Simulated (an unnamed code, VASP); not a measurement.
NiO: VASP beside the unnamed code

INCAR

```
PREC = Accurate
ENCUT = 600
EDIFF = 1E-7
ISMEAR = 0
SIGMA = 0.05
LREAL = False
LASPH = True
NELM = 150
ALGO = Normal
ISIF = 3
LWAVE = False
LCHARG = False
ISPIN = 2
MAGMOM = 1.86 -1.86 0 0
LORBIT = 11
LMAXMIX = 4
LDAU = True
LDAUTYPE = 2
LDAUL = 2 -1
LDAUU = 6.2 0
LDAUJ = 0 0
LDAUPRINT = 1
GGA = PE
IBRION = 2
NSW = 50
EDIFFG = -0.01
```

KPOINTS

```
Automatic mesh
0
Gamma
  10 10 10
```

Contents of POSCAR:

```
NiO
1.0
   -2.1337897282     -2.1337897282      4.2675794564
   -4.2675794564     -2.1337897282      2.1337897282
   -2.1337897282     -4.2675794564      2.1337897282
Ni O
2 2
Direct
    0.0000000000      0.0000000000      0.0000000000
    0.5000000000      0.5000000000      0.5000000000
    1.2500000000     -0.7500000000     -0.7500000000
    1.7500000000     -0.2500000000     -0.2500000000
```

Input for the unnamed code:

```yaml
crystal:
  lattice:
    - [-2.1337897282, -2.1337897282, 4.2675794564]
    - [-4.2675794564, -2.1337897282, 2.1337897282]
    - [-2.1337897282, -4.2675794564, 2.1337897282]
  atoms:
    - { symbol: Ni, position: [0.0, 0.0, 0.0], spin: 1.86 }
    - { symbol: O, position: [1.25, -0.75, -0.75] }
    - { symbol: Ni, position: [0.5, 0.5, 0.5], spin: -1.86 }
    - { symbol: O, position: [1.75, -0.25, -0.25] }
basis:
  ecutwfc: 420
  ecutrho_ratio: 4
kpoints:
  mp_grid: { grid: [10, 10, 10] }
hamiltonian:
  xc: pbe
  hubbard: { sites: [{ species: Ni, l: d, u_eff: 6.2 }] }
scf:
  occupations: { method: gaussian, width: 0.05 }
  lower_state_search: "off"
output:
  forces: true
  stress: true
  eigenvalues: true
  populations: true
magnetization:
  spin_polarized: true
relax:
  f_tol: 0.01
  max_steps: 30
  cell: { stress_tol: 0.05 }
checkpoint:
  read: start.run
  write: ck
  compress: false
  write_wavefunctions: false
  write_every: 100000
```

Alike in both runs: task relaxation of cell and atoms; functional PBE; k mesh 10 × 10 × 10; occupations gaussian, width 0.05 eV; collinear spin; Hubbard terms Ni d U = 6.2 eV.

|  | VASP | unnamed code |
| --- | --- | --- |
| version | VASP 6.6.1 | unnamed code |
| potentials or method | VASP PAW PBE potentials, release 64 (Ni, O) | scalar-relativistic, plane waves, PAW |
| plane-wave cutoff (eV) | 600 | 420 |
| valence electrons in the cell | 32 | 48 |

The unnamed code gave:

```
gap on the k mesh at the Fermi level, each at its own relaxed structure (eV) : 2.77
net moment per atom (μB)                                                     : 0.00
size of the moment on the site where the two differ most (μB)                : 1.69
relaxed volume (Å³/atom)                                                     : 9.60
```

Q: Estimate VASP's values.

A: gap on the k mesh at the Fermi level, each at its own relaxed structure (eV): 3.40; net moment per atom (μB): 0.00; size of the moment on the site where the two differ most (μB): 1.75; relaxed volume (Å³/atom): 9.13.

Site moments also hang on the region over which each program counts them. The programs project onto different local orbitals, so the same U acts differently, and such runs can settle in different states. VASP's potentials hold 32 valence electrons a cell and the unnamed code's 48, so a difference there can come from the potentials and not from the codes.

How long it took:

- unnamed code: 26 s of wall time on 4 threads of an Arm Neoverse V1, started by `dft run input.yaml --threads 4 --pin off --max-ram 10240MiB --backend cpu --events-out ev --progress --plain --runs-dir out`.

Each run was timed once on a shared host, so it is rough. The unnamed code's time covers its whole relaxation, of 6 steps. The unnamed code was a development build. These times show the scale of the cost.
